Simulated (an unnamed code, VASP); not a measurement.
# Two plane-wave programs on Mg3CdSe4

```
Mg Cd Se
1.0
     5.58050    0.00000    0.00000
     0.00000    5.58050    0.00000
     0.00000    0.00000    5.58050
Mg Cd Se
3 1 4
Direct
  0.50000 0.00000 0.00000
  0.00000 0.00000 0.50000
  0.00000 0.50000 0.00000
  0.50000 0.50000 0.50000
  0.00000 0.50000 0.50000
  0.50000 0.50000 0.00000
  0.00000 0.00000 0.00000
  0.50000 0.00000 0.50000
```

Alike in both runs: functional PBE; k mesh 8 × 8 × 8; occupations gaussian, width 0.1 eV; no spin polarisation.

The unnamed code relaxed the structure, and its values are those at the end. VASP's run is a single point on that final structure, the one shown.

|  | VASP | unnamed code |
| --- | --- | --- |
| version | VASP 6.6.1 | unnamed code |
| potentials or method | VASP PAW PBE potentials, release 64 (Mg, Cd, Se) | scalar-relativistic, plane waves, PAW |
| plane-wave cutoff (eV) | 520 | 420 |
| valence electrons in the cell | 42 | 114 |

```tsv
	VASP	unnamed code	unnamed code less VASP
gap on the k mesh at the Fermi level (eV)	none	none	-
pressure (GPa)	0.0	0.0	-0.02
```

A gap of «none» marks a metal or a gap that the smearing closes. VASP's potentials hold 42 valence electrons a cell and the unnamed code's 114, so a difference there can come from the potentials and not from the codes.

Run times:

|  | unnamed code | VASP |
| --- | --- | --- |
| wall time | 25 s | not given |
| run on | 1 thread | 1 core |
| processor | Intel Xeon 6975P-C (Granite Rapids) | virtual AMD Turin |
| launch command | `dft run input.yaml --threads 1 --pin off --max-ram 2560MiB --backend cpu --events-out ev --progress --plain --runs-dir out` | `mpirun -np 1 vasp_std > vasp.out` |

Each time is that of a single run on a host shared with other jobs, which can slow it. The unnamed code's time covers its whole relaxation, of 2 steps. The unnamed code was a development build. These times show the scale of the cost.
